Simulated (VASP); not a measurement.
# Ta2Si (I4/mcm) in VASP: single point with LDA

Aim: the single point of Ta2Si with LDA.

Everything below comes from runs of VASP 6.6.1. Logs are shortened: lines on timing, memory, paths and dates and some standing lists are left out, and cuts for length are marked.

### Step 1. The cell of the first run

It takes space group I4/mcm (No. 140, tetragonal). The conventional cell has a = 6.093 Å, b = 6.093 Å, c = 5.010 Å, α = 90.00°, β = 90.00°, γ = 90.00°. Ta (site symmetry m2m) has 4 Si at 2.60 Å and 11 Ta at 2.81 to 3.23 Å within 3.4 Å. Si (site symmetry 422) has 2 Si at 2.50 Å and 8 Ta at 2.60 Å within 3.3 Å.

### Step 2. Single point, LDA

INCAR

```
SYSTEM = Ta2Si
PREC = Accurate
ENCUT = 520
EDIFF = 1E-6
ISMEAR = 0
SIGMA = 0.1
LREAL = .False.
LASPH = .True.
NELM = 80
ALGO = Fast
ISIF = 2
LWAVE = .False.
LCHARG = .False.
NBANDS = 35
```

KPOINTS

```
regular mesh
0
Gamma
  10 10 10
  0 0 0
```

POSCAR

```
Ta2Si
1.0
   -3.0463571686      3.0463571686      2.5047884535
    3.0463571686     -3.0463571686      2.5047884535
    3.0463571686      3.0463571686     -2.5047884535
Ta Si
4 2
Direct
    0.6629512272      0.8370487728      0.5000000000
    0.8370487728      0.3370487728      0.1740975457
    0.3370487728      0.1629512272      0.5000000000
    0.1629512272      0.6629512272      0.8259024543
    0.2500000000      0.2500000000      0.0000000000
    0.7500000000      0.7500000000      0.0000000000
```

Potentials or basis: VASP PAW LDA potentials, release 64 (Ta_pv, Si).

Launch:

```console
cat potpaw_LDA.64/Ta_pv/POTCAR potpaw_LDA.64/Si/POTCAR > POTCAR
mpirun -np 1 vasp_std > vasp.out
```

OUTCAR:

```text
SYSTEM = Ta2Si
   PREC = Accurate
   ENCUT = 520
   EDIFF = 1E-6
   ISMEAR = 0
   LREAL = .False.
   LASPH = .True.
   NELM = 80
   ISIF = 2

 ion  position               nearest neighbor table
   1  0.663  0.837  0.500-   5 2.60   5 2.60   6 2.60   6 2.60   3 2.81   3 2.92   3 2.92   2 3.20
                             4 3.20   4 3.20   2 3.20   4 3.23   2 3.23   4 3.23   2 3.23
   2  0.837  0.337  0.174-   6 2.60   5 2.60   5 2.60   6 2.60   4 2.81   4 2.92   4 2.92   1 3.20
                             3 3.20   3 3.20   1 3.20   1 3.23   3 3.23   3 3.23   1 3.23
   3  0.337  0.163  0.500-   6 2.60   6 2.60   5 2.60   5 2.60   1 2.81   1 2.92   1 2.92   2 3.20
                             4 3.20   4 3.20   2 3.20   4 3.23   2 3.23   2 3.23   4 3.23
   4  0.163  0.663  0.826-   6 2.60   5 2.60   5 2.60   6 2.60   2 2.81   2 2.92   2 2.92   3 3.20
                             1 3.20   1 3.20   3 3.20   3 3.23   1 3.23   1 3.23   3 3.23
   5  0.250  0.250  0.000-   6 2.50   6 2.50   1 2.60   1 2.60   3 2.60   3 2.60   2 2.60   4 2.60
                             4 2.60   2 2.60
   6  0.750  0.750  0.000-   5 2.50   5 2.50   3 2.60   3 2.60   1 2.60   1 2.60   4 2.60   2 2.60
                             4 2.60   2 2.60

  LATTYP: Found a body centered tetragonal cell.
 ALAT       =     6.0927143372
 C/A-ratio  =     0.8222241565

  Lattice vectors:

 A1 = (  -3.0463571686,   3.0463571686,   2.5047884535)
 A2 = (   3.0463571686,  -3.0463571686,   2.5047884535)
 A3 = (   3.0463571686,   3.0463571686,  -2.5047884535)

Analysis of symmetry for initial positions (statically):
=====================================================================
 Subroutine PRICEL returns:
 Original cell was already a primitive cell.

 Routine SETGRP: Setting up the symmetry group for a
 body centered tetragonal supercell.

 Subroutine GETGRP returns: Found 16 space group operations
 (whereof  8 operations were pure point group operations)
 out of a pool of 16 trial point group operations.

The static configuration has the point symmetry C_4h.
 The point group associated with its full space group is D_4h.

Analysis of symmetry for dynamics (positions and initial velocities):
=====================================================================
 Subroutine PRICEL returns:
 Original cell was already a primitive cell.

 Routine SETGRP: Setting up the symmetry group for a
 body centered tetragonal supercell.

 Subroutine GETGRP returns: Found 16 space group operations
 (whereof  8 operations were pure point group operations)
 out of a pool of 16 trial point group operations.

The dynamic configuration has the point symmetry C_4h.
 The point group associated with its full space group is D_4h.

 Subroutine INISYM returns: Found 16 space group operations
 (whereof  8 operations are pure point group operations),
 and found     1 'primitive' translations

----------------------------------------------------------------------------------------

                                     Primitive cell

  volume of cell :      92.9807

  direct lattice vectors                    reciprocal lattice vectors
    -3.046357169  3.046357169  2.504788453     0.000000000  0.164130459  0.199617656
     3.046357169 -3.046357169  2.504788453     0.164130459  0.000000000  0.199617656
     3.046357169  3.046357169 -2.504788453     0.164130459  0.164130459  0.000000000

  length of vectors
     4.983427454  4.983427454  4.983427454     0.258429906  0.258429906  0.232115521

  position of ions in fractional coordinates (direct lattice)
     0.662951227  0.837048773  0.500000000
     0.837048773  0.337048773  0.174097546
     0.337048773  0.162951227  0.500000000
     0.162951227  0.662951227  0.825902454
     0.250000000  0.250000000  0.000000000
     0.750000000  0.750000000  0.000000000

  ion indices of the primitive-cell ions
   primitive index   ion index
                 1           1
                 2           2
                 3           3
                 4           4
                 5           5
                 6           6

----------------------------------------------------------------------------------------

 KPOINTS: regular mesh

Automatic generation of k-mesh.
 Grid dimensions read from file:
 generate k-points for:   10   10   10

 Generating k-lattice:

  Cartesian coordinates                     Fractional coordinates (reciprocal lattice)
     0.000000000  0.016413046  0.019961766     0.100000000  0.000000000 -0.000000000
     0.016413046  0.000000000  0.019961766     0.000000000  0.100000000 -0.000000000
     0.016413046  0.016413046  0.000000000     0.000000000  0.000000000  0.100000000

  Length of vectors
     0.025842991  0.025842991  0.023211552

  Shift w.r.t. Gamma in fractional coordinates (k-lattice)
     0.000000000  0.000000000  0.000000000

 Subroutine IBZKPT returns following result:
 ===========================================

 Found    102 irreducible k-points:

 Following reciprocal coordinates:
            Coordinates               Weight
  0.000000  0.000000  0.000000      1.000000
  0.100000  0.000000 -0.000000      8.000000
  0.200000  0.000000 -0.000000      8.000000
  0.300000 -0.000000  0.000000      8.000000
  0.400000  0.000000 -0.000000      8.000000
  0.500000 -0.000000  0.000000      4.000000
[... 16 lines left out ...]
  0.300000  0.300000  0.000000      8.000000
  0.400000  0.300000  0.000000     16.000000
 [... further k-points ...]
   k-points           NKPTS =    102   k-points in BZ     NKDIM =    102   number of bands    NBANDS=     35
   number of dos      NEDOS =    301   number of ions     NIONS =      6
   total plane-waves  NPLWV =  64000
   dimension x,y,z NGX =    40 NGY =   40 NGZ =   40
   dimension x,y,z NGXF=    80 NGYF=   80 NGZF=   80
   ions per type =               4   2
   NGX,Y,Z   is equivalent  to a cutoff of  13.34, 13.34, 13.34 a.u.
   NGXF,Y,Z  is equivalent  to a cutoff of  26.69, 26.69, 26.69 a.u.
 SYSTEM =  Ta2Si
   PREC   = accura    normal or accurate (medium, high low for compatibility)
   ISTART =      0    job   : 0-new  1-cont  2-samecut
   ICHARG =      2    charge: 1-file 2-atom 10-const
   ISPIN  =      1    spin polarized calculation?
   LNONCOLLINEAR =      F non collinear calculations
   LSORBIT =      F    spin-orbit coupling
   LASPH  =      T    aspherical Exc in radial PAW
   ENCUT  =  520.0 eV  38.22 Ry    6.18 a.u.   9.27  9.27  9.27*2*pi/ulx,y,z
   NELM   =     80;   NELMIN=  2; NELMDL= -5     # of ELM steps
   EDIFF  = 0.1E-05   stopping-criterion for ELM
   LREAL  =      F    real-space projection
   EDIFFG = 0.1E-04   stopping-criterion for IOM
   NSW    =      0    number of steps for IOM
   IBRION =     -1    ionic relax: 0-MD 1-quasi-New 2-CG
   NFREE  =      0    steps in history (QN), initial steepest desc. (CG)
   ISIF   =      2    stress and relaxation
   ISYM   =      2    0-nonsym 1-usesym 2-fastsym
   POTIM  = 0.5000    time-step for ionic-motion
   TEBEG  =    0.0;   TEEND  =   0.0 temperature during run
   PSTRESS=    0.0 pullay stress
   NELECT =      52.0000    total number of electrons
   NUPDOWN=      -1.0000    fix difference up-down
   EMIN   =  10.00;   EMAX   =-10.00  energy-range for DOS
   EFERMI =   0.00;   METHOD = LEGACY
   ISMEAR =     0;   SIGMA  =   0.10  broadening in eV -4-tet -1-fermi 0-gaus
   EFERMI_NEDOS =   21; number of points for ismear=-14 and -15
   IALGO  =     68    algorithm
   IMIX   =      4    mixing-type and parameters
     AMIX     =   0.40;   BMIX     =  1.00
     AMIX_MAG =   1.60;   BMIX_MAG =  1.00
  volume/ion in A,a.u.               =      15.50       104.58
  Fermi-wavevector in a.u.,A,eV,Ry     =   1.348792  2.548848 24.752269  1.819240
  Thomas-Fermi vector in A             =   2.476432
   LORBIT       =      0    0 simple, 1 ext, 2 COOP (PROOUT), +10 PAW based schemes
   GGA     = CA    functional components
   LHFCALC =     F    Hartree Fock is set to
   AEXX    =    0.0000 exact exchange contribution
   IVDW    =     0    specifies the selected vdW correction
   LEPSILON=     F    determine dielectric tensor
   LRPA    =     F    only Hartree local field effects (RPA)
 non-spin polarized calculation
 RMM-DIIS sequential band-by-band and
 Gauss-broadening in eV      SIGMA  =   0.10
  energy-cutoff  :      520.00
  volume of cell :       92.98
 maximum number of plane-waves:      2533
 NGX is ok and might be reduce to    40

 number of electron      52.0000001 magnetization

 Free energy of the ion-electron system (eV)
  ---------------------------------------------------
  ext. energy  EPLUGINS =         0.00000000
  ---------------------------------------------------
  free energy    TOTEN  =       -66.74172916 eV

  energy without entropy =      -66.72487100  energy(sigma->0) =      -66.73330008

 E-fermi :   7.8057     XC(G=0): -12.7577

 val. band max:        7.8003077344   @ k =  -0.4000   0.4000   0.1000
 cond. band min:       7.8082569517   @ k =  -0.2000   0.3000   0.1000
 fundamental gap:      0.0079492173
 Fermi energy:         7.8057433782

 k-point     1 :       0.0000    0.0000    0.0000
  band No.  band energies     occupation
      1     -26.5246      2.00000
      2     -26.5064      2.00000
      3     -26.5064      2.00000
      4     -26.4479      2.00000
      5     -26.4479      2.00000
      6     -26.4263      2.00000
[... 27 lines left out ...]
     34      12.2465      0.00000
     35      13.5724      0.00000

 k-point     2 :       0.1000    0.0000   -0.0000
  band No.  band energies     occupation
      1     -26.5510      2.00000
      2     -26.5369      2.00000
      3     -26.5138      2.00000
      4     -26.4203      2.00000
      5     -26.4169      2.00000
      6     -26.4108      2.00000
[... 27 lines left out ...]
     34      11.9858      0.00000
     35      13.4252      0.00000

 k-point     3 :       0.2000    0.0000   -0.0000
  band No.  band energies     occupation
      1     -26.5878      2.00000
      2     -26.5797      2.00000
      3     -26.5280      2.00000
      4     -26.4030      2.00000
      5     -26.3869      2.00000
      6     -26.3650      2.00000
[... 27 lines left out ...]
     34      12.3077      0.00000
     35      12.7147      0.00000

 k-point     4 :       0.3000   -0.0000    0.0000
  band No.  band energies     occupation
      1     -26.6185      2.00000
      2     -26.6143      2.00000
      3     -26.5186      2.00000
      4     -26.4025      2.00000
      5     -26.3821      2.00000
      6     -26.3132      2.00000
[... 27 lines left out ...]
     34      11.9766      0.00000
     35      12.4713      0.00000

 k-point     5 :       0.4000    0.0000   -0.0000
  band No.  band energies     occupation
      1     -26.6380      2.00000
      2     -26.6362      2.00000
      3     -26.4778      2.00000
      4     -26.3976      2.00000
      5     -26.3921      2.00000
      6     -26.2875      2.00000
[... 638 lines left out ...]
 k-point    22 :      -0.2000    0.2000    0.0000
  band No.  band energies     occupation
      1     -26.5599      2.00000
      2     -26.5045      2.00000
      3     -26.4902      2.00000
      4     -26.4831      2.00000
      5     -26.4489      2.00000
      6     -26.3702      2.00000
[... 27 lines left out ...]
     34      12.6830      0.00000
     35      12.9054      0.00000

 k-point    23 :       0.3000    0.3000    0.0000
  band No.  band energies     occupation
      1     -26.6499      2.00000
      2     -26.5439      2.00000
      3     -26.5139      2.00000
      4     -26.4259      2.00000
      5     -26.4229      2.00000
      6     -26.3080      2.00000
[... 27 lines left out ...]
     34      11.4793      0.00000
     35      12.5370      0.00000

 k-point    24 :       0.4000    0.3000    0.0000
  band No.  band energies     occupation
      1     -26.6296      2.00000
      2     -26.5400      2.00000
      3     -26.5211      2.00000
      4     -26.4384      2.00000
      5     -26.3982      2.00000
      6     -26.3176      2.00000
[... 27 lines left out ...]
     34      11.7023      0.00000
     35      12.3035      0.00000

 [... further k-points ...]
[... 5 lines left out ...]
  --------------------------------------------------------------------------------------
  -------------------------------------------------------------------------------------
  Total        0.5146272      0.5146272      0.4895835      0.0000000      0.0000000      0.0000000
  in kB        8.8676925      8.8676925      8.4361573      0.0000000      0.0000000      0.0000000
  external PRESSURE =       8.7238474 kB  Pullay stress =       0.0000000 kB

 VOLUME and BASIS-vectors are now :
 -----------------------------------------------------------------------------
  energy-cutoff  :      520.00
  volume of cell :       92.98
      direct lattice vectors                 reciprocal lattice vectors
    -3.046357169  3.046357169  2.504788453     0.000000000  0.164130459  0.199617656
     3.046357169 -3.046357169  2.504788453     0.164130459  0.000000000  0.199617656
     3.046357169  3.046357169 -2.504788453     0.164130459  0.164130459  0.000000000

 POSITION                                       TOTAL-FORCE (eV/Angst)
 -----------------------------------------------------------------------------------
      2.05354      0.99282      2.50479         0.004753     -0.004753      0.000000
     -0.99282      2.05354      2.50479         0.004753      0.004753     -0.000000
      0.99282      2.05354      0.00000        -0.004753      0.004753      0.000000
      4.03917      0.99282      0.00000        -0.004753     -0.004753      0.000000
      0.00000      0.00000      1.25239         0.000000     -0.000000      0.000000
      0.00000      0.00000      3.75718         0.000000     -0.000000      0.000000
 -----------------------------------------------------------------------------------
    total drift:                                0.000000      0.000000      0.000000

  FREE ENERGIE OF THE ION-ELECTRON SYSTEM (eV)
  ---------------------------------------------------
  free  energy   TOTEN  =       -66.7417291626 eV

  energy  without entropy=      -66.7248709986  energy(sigma->0) =      -66.73330008
```

It took 9.4 min on 1 thread of Intel Xeon Platinum 8375C at 2.90GHz (Ice Lake), shared host; peak memory 0.38 GiB.

What came out:

```
Free energy            : -66.7417 eV
Pressure               : 0.9 GPa
Largest force          : 0.007 eV/Å
Band gap on the k mesh : zero (bands 26 and 27 overlap by 0.76 eV)
```

Forces in eV/Å, atoms in the order of the input:
```
Ta   0.005 -0.005  0.000
Ta   0.005  0.005  0.000
Ta  -0.005  0.005  0.000
Ta  -0.005 -0.005  0.000
Si   0.000  0.000  0.000
Si   0.000  0.000  0.000
```

Caveat: spin-orbit coupling is left out, which moves the levels of the heavy elements.
